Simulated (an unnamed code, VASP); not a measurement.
Ta18N17 in VASP and in the unnamed code

INCAR

```
  ALGO = Normal
  EDIFF = 1E-6
  ENCUT = 520
  GGA = CA
  GGA_COMPAT = F
  ISIF = 2
  ISMEAR = 1
  LASPH = T
  LCHARG = F
  LREAL = Auto
  LWAVE = F
  NBANDS = 164
  NELM = 120
  PREC = Accurate
  SIGMA = 0.1
```

The input KPOINTS:

```
k-points
0
Gamma
  2 2 3
```

File POSCAR:

```
Ta18N17
1.0
    7.7675072900      4.4845723700      0.0000000000
   -7.7675072400      4.4845724500      0.0000000000
    0.0000000000      0.0000000000      5.7917586600
Ta N
18 17
Direct
   -0.0043546200     -0.0023434500     -0.0006191800
    0.3345816000      0.6655493700      0.0011102400
    0.6607343500      0.3289132700     -0.0001232100
   -0.0010984400      0.6671023200      0.2568856900
    0.3077166800      0.3392600400      0.2247393300
    0.6645132600     -0.0024378100      0.2558905800
   -0.0065087800      0.3333407800      0.2473490300
    0.3325042300      0.0019048900      0.2560895200
    0.6533590400      0.6578155600      0.2663778300
    0.0027653800      0.0035579000      0.4988442000
    0.3369729100      0.6645308900      0.5036806200
    0.6764766700      0.3373865400      0.5241226700
    0.0010635500      0.6687481300      0.7551018800
    0.3447361700      0.3360173000      0.7285981000
    0.6635459400     -0.0035594800      0.7560461600
   -0.0020657200      0.3337321300      0.7456884900
    0.3316091600     -0.0034323300      0.7564070600
    0.6707332000      0.6718155900      0.7610710700
    0.1279071200      0.8678643000      0.0056069200
    0.4647006600      0.5319860600     -0.0084177400
    0.7928748500      0.1999290700      0.0023572100
    0.0701700200      0.5365620700      0.0011194300
    0.3983609600      0.2002822900      0.0009861800
    0.7353957300      0.8663939000      0.0120341000
    0.1180500900      0.2563958600     -0.0226681100
    0.4636586600      0.9272006900      0.0081561600
    0.7927807200      0.5907694800      0.0148432100
    0.1328916700      0.8708995900      0.5031519000
    0.7978874200      0.1960254700      0.5026364200
    0.0730388200      0.5384407800      0.5021618000
    0.4933814200      0.3705535200      0.4076624500
    0.7360663200      0.8661479200      0.5051410800
    0.1336563600      0.2701850500      0.4977039400
    0.4608164900      0.9282215400      0.5031740700
    0.8017508100      0.6017316700      0.5108622300
```

Input for the unnamed code:

```yaml
crystal:
  lattice:
    - [7.76750729, 4.48457237, 0.0]
    - [-7.76750724, 4.48457245, 0.0]
    - [0.0, 0.0, 5.79175866]
  atoms:
    - { symbol: Ta, position: [-0.00435462, -0.00234345, -0.00061918] }
    - { symbol: Ta, position: [0.3345816, 0.66554937, 0.00111024] }
    - { symbol: Ta, position: [0.66073435, 0.32891327, -0.00012321] }
    - { symbol: Ta, position: [-0.00109844, 0.66710232, 0.25688569] }
    - { symbol: Ta, position: [0.30771668, 0.33926004, 0.22473933] }
    - { symbol: Ta, position: [0.66451326, -0.00243781, 0.25589058] }
    - { symbol: Ta, position: [-0.00650878, 0.33334078, 0.24734903] }
    - { symbol: Ta, position: [0.33250423, 0.00190489, 0.25608952] }
    - { symbol: Ta, position: [0.65335904, 0.65781556, 0.26637783] }
    - { symbol: "N", position: [0.12790712, 0.8678643, 0.00560692] }
    - { symbol: "N", position: [0.46470066, 0.53198606, -0.00841774] }
    - { symbol: "N", position: [0.79287485, 0.19992907, 0.00235721] }
    - { symbol: "N", position: [0.07017002, 0.53656207, 0.00111943] }
    - { symbol: "N", position: [0.39836096, 0.20028229, 0.00098618] }
    - { symbol: "N", position: [0.73539573, 0.8663939, 0.0120341] }
    - { symbol: "N", position: [0.11805009, 0.25639586, -0.02266811] }
    - { symbol: "N", position: [0.46365866, 0.92720069, 0.00815616] }
    - { symbol: "N", position: [0.79278072, 0.59076948, 0.01484321] }
    - { symbol: Ta, position: [0.00276538, 0.0035579, 0.4988442] }
    - { symbol: Ta, position: [0.33697291, 0.66453089, 0.50368062] }
    - { symbol: Ta, position: [0.67647667, 0.33738654, 0.52412267] }
    - { symbol: Ta, position: [0.00106355, 0.66874813, 0.75510188] }
    - { symbol: Ta, position: [0.34473617, 0.3360173, 0.7285981] }
    - { symbol: Ta, position: [0.66354594, -0.00355948, 0.75604616] }
    - { symbol: Ta, position: [-0.00206572, 0.33373213, 0.74568849] }
    - { symbol: Ta, position: [0.33160916, -0.00343233, 0.75640706] }
    - { symbol: Ta, position: [0.6707332, 0.67181559, 0.76107107] }
    - { symbol: "N", position: [0.13289167, 0.87089959, 0.5031519] }
    - { symbol: "N", position: [0.79788742, 0.19602547, 0.50263642] }
    - { symbol: "N", position: [0.07303882, 0.53844078, 0.5021618] }
    - { symbol: "N", position: [0.49338142, 0.37055352, 0.40766245] }
    - { symbol: "N", position: [0.73606632, 0.86614792, 0.50514108] }
    - { symbol: "N", position: [0.13365636, 0.27018505, 0.49770394] }
    - { symbol: "N", position: [0.46081649, 0.92822154, 0.50317407] }
    - { symbol: "N", position: [0.80175081, 0.60173167, 0.51086223] }
basis:
  ecutwfc: 420
  xc_grid: 2
hamiltonian:
  xc: lda
  pseudopotentials: { kind: paw, paw: { folder: soft_1 } }
kpoints:
  mp_grid: { grid: [2, 2, 3] }
scf:
  occupations: { method: methfessel_paxton, width: 0.1 }
  max_iter: 160
output:
  forces: true
  eigenvalues: true
checkpoint:
  write: "../q0.top.lda.run"
  compress: false
  write_wavefunctions: false
  write_every: 100000
```

Alike in both runs: task single point; functional LDA; k mesh 2 × 2 × 3; occupations methfessel-paxton of order 1, width 0.1 eV; no spin polarisation.

```csv
,VASP,unnamed code
version,VASP 6.6.1,unnamed code
potentials or method,"VASP PAW LDA potentials, release 64 (Ta_pv, N)",plane-wave PAW DFT
plane-wave cutoff (eV),520,420
valence electrons in the cell,283,319
```

The unnamed code gave:

| Quantity | Value |
| --- | --- |
| rms of the force components (eV/Å) | 0.044 |

Question: What did VASP give for the same quantities?

Answer: rms of the force components (eV/Å): 0.034.

The unnamed code warns that its potentials were made for another functional, while VASP's fit it. LDA's correlation is that of Perdew and Zunger in VASP and of Perdew and Wang (1992) in the unnamed code. VASP's potentials hold 283 valence electrons a cell and the unnamed code's 319, so a difference there can come from the potentials and not from the codes.

The k mesh is coarse, so the values compare programs but aren't converged. Neither program's run includes spin-orbit coupling.

Cost of the runs:

|  | VASP | unnamed code |
| --- | --- | --- |
| wall time | not given | 14 s |
| run on | 1 core | 8 threads |
| processor | Intel Xeon 8259CL | Arm Neoverse V2 |
| launch command | `mpirun -np 1 vasp_std > vasp.out` | `dft run input.yaml --threads 8 --pin off --max-ram 19783MiB --backend cpu --events-out ev --progress --plain --runs-dir out` |

Each time is that of a single run on a host shared with other jobs, which can slow it. A time includes anything else that the run computed. The unnamed code was a development build. These times show the scale of the cost.
